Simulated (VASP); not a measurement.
Write the native input for VASP 6.6.1 that does the following.

```yaml
Task: single point
Functional: PBE
Dispersion: D3(BJ)
Potentials_or_basis: VASP PAW PBE potentials, release 64 (O, H)
Cutoff: 520 eV
k_mesh: 3 × 3 × 1
Occupations: gaussian, width 0.05 eV
Spin: no spin polarisation
Dipole_correction: yes
Further_INCAR_settings: ALGO = Normal; EDIFF = 1e-06; NBANDS = 11
```

The structure of OH2 lies in POSCAR:

```
H2O
1.0
    6.5580551291      0.0000000000      0.0000000000
   -3.2790275646      5.6794423413      0.0000000000
    0.0000000000      0.0000000000     29.3291504491
O H
1 2
Direct
    0.4843994677      0.5030586816      0.7083969989
    0.4221781742      0.5787972797      0.6887813507
    0.6176530379      0.6337116756      0.7234188236
```

One way to write it, as run:

INCAR

```
PREC = Accurate
ENCUT = 520
EDIFF = 1E-6
ISMEAR = 0
SIGMA = 0.05
LREAL = False
LASPH = True
NELM = 80
ALGO = Normal
ISIF = 2
LWAVE = False
LCHARG = True
LDIPOL = True
IDIPOL = 3
DIPOL = 0.5 0.5 0.707
GGA = PE
IVDW = 12
LELF = True
LVHAR = True
LVACPOTAV = True
NBANDS = 11
```

KPOINTS

```
Automatic mesh
0
Gamma
  3 3 1
```

Potentials or basis: VASP PAW PBE potentials, release 64 (O, H).

Command:

```console
$ cat potpaw_PBE.64/O/POTCAR potpaw_PBE.64/H/POTCAR > POTCAR
$ mpirun -np 1 vasp_std > vasp.out
```

It gave:

* Largest force: 0.096 eV/Å
* Gap between the frontier levels: 5.77 eV
* Dispersion energy per atom: -0.004 eV
* Ionisation potential of the upper face: 7.31 eV

Wall time 3.3 min on 1 thread of Intel(R) Xeon(R) Platinum 8488C (Sapphire Rapids), with other jobs on the host, peak memory 1 GiB.
